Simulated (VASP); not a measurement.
A run of VASP 6.6.1 is set up as follows.

INCAR

```
SYSTEM = TiCo
  PREC = Accurate
  ENCUT = 600
  EDIFF = 1E-6
  ISMEAR = 0
  SIGMA = 0.1
  LREAL = .False.
  LASPH = .True.
  NELM = 200
  ALGO = Normal
  ISIF = 2
  LWAVE = .False.
  LCHARG = .False.
  ISPIN = 2
  MAGMOM = 0 3
  LORBIT = 11
  LMAXMIX = 4
  GGA = PS
  NBANDS = 22
  GGA_COMPAT = .False.
```

File KPOINTS:

```
Automatic mesh
0
Gamma
  6 6 6
  0 0 0
```

POSCAR

```
TiCo
1.0
    2.8194449608      0.0000000000      0.0000000000
    0.0000000000      2.8194449608      0.0000000000
    0.0000000000      0.0000000000      3.2470906610
Ti Co
1 1
Direct
    0.5000000000      0.5000000000      0.5000000000
    0.0000000000      0.0000000000      0.0000000000
```

Potentials or basis: VASP PAW PBE potentials, release 64 (Ti_sv, Co).

Run with:

```sh
$ cat potpaw_PBE.64/Ti_sv/POTCAR potpaw_PBE.64/Co/POTCAR > POTCAR
$ mpirun -np 1 vasp_std > vasp.out
```

Task: What does it give for the pressure?

Result: -4.0 GPa.

Task: Estimate the site moments.

Result: Ti +0.05; Co +0.61 μB.

Stress tensor (GPa, compression positive):
```
 -0.94   0.00   0.00
  0.00  -0.94   0.00
  0.00   0.00 -10.15
```

Caveat: the k points lie up to 0.37 Å⁻¹ apart; the PAW data sets were made with another functional, which shifts forces and pressure a little.

Run time: the PBEsol single point behind this (2 atoms in its input) took 91 s on one MPI rank of virtual AMD Turin. The host was shared, so the time is rough.
